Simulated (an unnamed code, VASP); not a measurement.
# SnO: VASP beside the unnamed code

```
Sn O
1.0
     3.82016    0.00000    0.00000
     0.00000    3.82016    0.00000
     0.00000    0.00000   22.22608
Sn O
4 4
Direct
  0.75000 0.25000 0.20246
  0.25000 0.75000 0.30878
  0.37500 0.87500 0.47975
  0.87500 0.37500 0.58607
  0.25000 0.25000 0.25562
  0.75000 0.75000 0.25562
  0.87500 0.87500 0.53291
  0.37500 0.37500 0.53291
```

Alike in both runs: task single point; functional PBE; dispersion D3(BJ); k mesh 7 × 7 × 1; occupations gaussian, width 0.05 eV; no spin polarisation.

```csv
,VASP,unnamed code
version,VASP 6.6.1,unnamed code
potentials or method,"VASP PAW PBE potentials, release 64 (Sn_d, O_h)","scalar-relativistic, plane waves, PAW"
plane-wave cutoff (eV),1000,420
valence electrons in the cell,80,80
```

```tsv
	VASP	unnamed code	unnamed code less VASP
gap on the k mesh at the Fermi level (eV)	2.11	2.11	+0.006
least direct gap on the mesh (eV)	2.36	2.37	+0.009
rms of the force components (eV/Å)	0.055	0.074	+0.0185
```

Run times:

- unnamed code: 16 s of wall time on 2 threads of an Arm Neoverse V2, started by `dft run input.yaml --threads 2 --pin off --max-ram 6144MiB --backend cpu --events-out ev --progress --plain --runs-dir out`.

Each time is that of a single run on a shared host, so it is rough. A time includes anything else that the run computed. The unnamed code was a development build. These times show the scale of the cost.
